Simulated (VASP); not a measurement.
Here is a VASP 6.6.1 calculation.

INCAR

```
SYSTEM = AlN
PREC = Accurate
ENCUT = 520
EDIFF = 1E-6
ISMEAR = 0
SIGMA = 0.02
LREAL = .False.
LASPH = .True.
NELM = 120
ALGO = Normal
ISIF = 2
LWAVE = .False.
LCHARG = .True.
LDIPOL = .True.
IDIPOL = 3
DIPOL = 0.5 0.5 0.500
GGA = PE
IVDW = 12
LELF = .True.
LVHAR = .True.
LVACPOTAV = .True.
NBANDS = 11
GGA_COMPAT = .False.
NELMDL = -8
```

KPOINTS

```
regular mesh
0
Gamma
  9 9 1
  0 0 0
```

POSCAR

```
AlN
1.0
    3.0770000000      0.0000000000      0.0000000000
   -1.5385000000      2.6647601674      0.0000000000
    0.0000000000      0.0000000000     28.0000000000
Al N
1 1
Direct
    0.3333333333      0.6666666667      0.5051071429
    0.6666666667      0.3333333333      0.4948928571
```

Potentials or basis: VASP PAW PBE potentials, release 64 (Al, N).

Launch:

```bash
$ cat potpaw_PBE.64/Al/POTCAR potpaw_PBE.64/N/POTCAR > POTCAR
$ mpirun -np 1 vasp_std > vasp.out
```

(1) Predict the dispersion energy per atom.

(2) What does it give for the largest force?

(3) Estimate the band gap on the k mesh.

Results:

(1) -0.095 eV.

(2) 1.573 eV/Å.

(3) 2.40 eV (least direct gap 2.86 eV).

Time and hardware: the PBE+D3(BJ) single point behind this (2 atoms in its input) took 1.9 min of wall time on one MPI rank of Intel Xeon 8259CL. The host was shared with other jobs.
